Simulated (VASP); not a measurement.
MnPt: single point with LDA

MnPt:

```
Mn Pt
1.0
     2.76180    0.00000    0.00000
     0.00000    2.76180    0.00000
     0.00000    0.00000    3.56618
Mn Pt
1 1
Direct
  0.00000 0.00000 0.00000
  0.50000 0.50000 0.50000
```

```yaml
Program: VASP 6.6.1
Task: single point
Functional: LDA
Potentials_or_basis: VASP PAW LDA potentials, release 64 (Mn_pv, Pt)
Cutoff: 520 eV
k_mesh: 16 × 16 × 12
Occupations: gaussian, width 0.05 eV
Spin: no spin polarisation
Dipole_correction: no
Further_INCAR_settings: ALGO = Fast; EDIFF = 1e-06; NBANDS = 18
```

- Pressure: -21.6 GPa
- Band gap on the k mesh: zero (an odd number of electrons rules out a gap without spin polarisation)

Stress tensor (GPa, compression positive):
```
-28.12   0.00   0.00
  0.00 -28.12   0.00
  0.00   0.00  -8.68
```

Levels at points of the mesh, in eV from the Fermi level:
| k point | band 9 | band 10 | band 11 | band 12 | band 13 | band 14 | band 15 | band 16 |
| --- | --- | --- | --- | --- | --- | --- | --- | --- |
| (0.00, 0.00, 0.00) | -1.71 | -1.29 | -0.03 | 0.79 | 1.08 | 1.08 | 3.41 | 11.27 |
| (0.50, 0.00, 0.00) | -2.11 | -1.78 | -1.73 | -0.54 | -0.09 | 1.54 | 2.02 | 12.03 |
| (0.50, 0.50, 0.00) | 0.40 | 0.84 | 1.07 | 1.29 | 1.29 | 1.48 | 1.48 | 7.69 |
| (0.00, 0.00, 0.50) | -2.57 | -2.11 | -1.39 | -0.40 | -0.40 | -0.39 | 0.37 | 16.20 |
| (0.50, 0.00, 0.50) | -1.04 | -0.43 | -0.24 | 0.04 | 0.82 | 0.94 | 0.97 | 5.38 |
| (0.50, 0.50, 0.50) | -2.16 | -1.91 | 0.01 | 0.04 | 1.07 | 7.52 | 7.52 | 7.66 |

Run time: 61 s on 1 thread of Intel(R) Xeon(R) 6975P-C (Granite Rapids), on a shared host, peak memory 0.26 GiB.

Caveat: the stress differs along the axes, from -28 to -9 GPa; spin-orbit coupling is left out, which moves the levels of the heavy elements; the run has no spin polarisation. Spin polarisation is off, so any magnetic state and its effect on volume and gap are missing.
